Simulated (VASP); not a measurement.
A run of VASP 6.6.1 is set up as follows.

Contents of INCAR:

```
ALGO = Normal ; EDIFF = 1E-7
EDIFFG = -0.01 ; ENCUT = 450
GGA = PE ; GGA_COMPAT = F
IBRION = 2 ; ISIF = 2
ISMEAR = 0 ; LASPH = T
LCHARG = F ; LREAL = F
LWAVE = F ; NELM = 120
NELMIN = 4 ; NSW = 80
PREC = Accurate ; SIGMA = 0.01
```

KPOINTS

```
k-points
0
Gamma
  5 5 3
```

The input POSCAR:

```
SnS2
1.0
    3.6390000000      0.0000000000      0.0000000000
   -1.8195000000      3.1514700000      0.0000000000
    0.0000000000      0.0000000000      5.8680000000
Sn S
1 2
Direct
    0.0000000000      0.0000000000      0.0000000000
    0.3333333333      0.6666666667      0.2500000000
    0.6666666667      0.3333333333      0.7500000000
```

Potentials or basis: VASP PAW PBE potentials, release 64 (Sn_d, S).

The run is started by

```console
$ cat potpaw_PBE.64/Sn_d/POTCAR potpaw_PBE.64/S/POTCAR > POTCAR
$ mpirun -np 1 vasp_std > vasp.out
```

**Question.** What does it give for the energy gained by relaxing?

**Answer.** 1.3 meV/atom.

**Question.** What does it give for the band gap on the k mesh?

**Answer.** 1.44 eV (least direct gap 1.95 eV).

Final structure:
```xyz
3
Lattice="3.6390 0.0000 0.0000 -1.8195 3.1515 0.0000 0.0000 0.0000 5.8680" Properties=species:S:1:pos:R:3 pbc="T T T"
Sn    0.0000    0.0000    0.0000
S     0.0000    2.1010    1.4857
S     1.8195    1.0505    4.3823
```

Caveat: spin-orbit coupling is left out, which moves the levels of the heavy elements. A k mesh can miss the band edges.

The PBE relaxation behind this (3 atoms in its input) needed 40 s on one MPI rank of AMD EPYC 7R13 (Zen 3). The host was shared with other jobs, which can slow a run.
